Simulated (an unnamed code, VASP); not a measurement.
## NiC: VASP beside the unnamed code

```
Ni C
1.0
     4.71118    0.00000    0.00000
     0.00000    4.71118    0.00000
     0.00000    0.00000    2.35559
Ni C
4 4
Direct
  0.00903 0.99836 0.01905
  0.00887 0.49974 0.00669
  0.49607 0.99568 0.03081
  0.50172 0.50354 0.02352
  0.24120 0.24206 0.51795
  0.24610 0.76408 0.52442
  0.74723 0.24501 0.52715
  0.75503 0.75114 0.51064
```

Alike in both runs: task single point; functional PBE; k mesh 1 × 1 × 1; collinear spin.

|  | VASP | unnamed code |
| --- | --- | --- |
| version | VASP 6.6.1 | unnamed-code development build ahead of 0.2.0 |
| potentials or method | VASP PAW PBE potentials, release 64 (Ni, C) | PAW (an earlier, plane waves, scalar-relativistic |
| plane-wave cutoff (eV) | 600 | 920 |
| occupations | fermi-dirac, width 0.1 eV | fermi-dirac |

The unnamed code gave:

| Property | Result |
| --- | --- |
| net moment per atom (μB) | 0.48 |
| size of the moment on the site where the two differ most (μB) | 0.61 |

Q: What did VASP give for the same quantities?

A: net moment per atom (μB): 0.00; size of the moment on the site where the two differ most (μB): 0.01.

The net moments are unlike, so the other rows may belong to different states. Site moments also hang on the region over which each program counts them. The unnamed code's warnings: seeded moment not kept, stability check not made.

The k mesh is coarse, so the values compare programs but aren't converged.
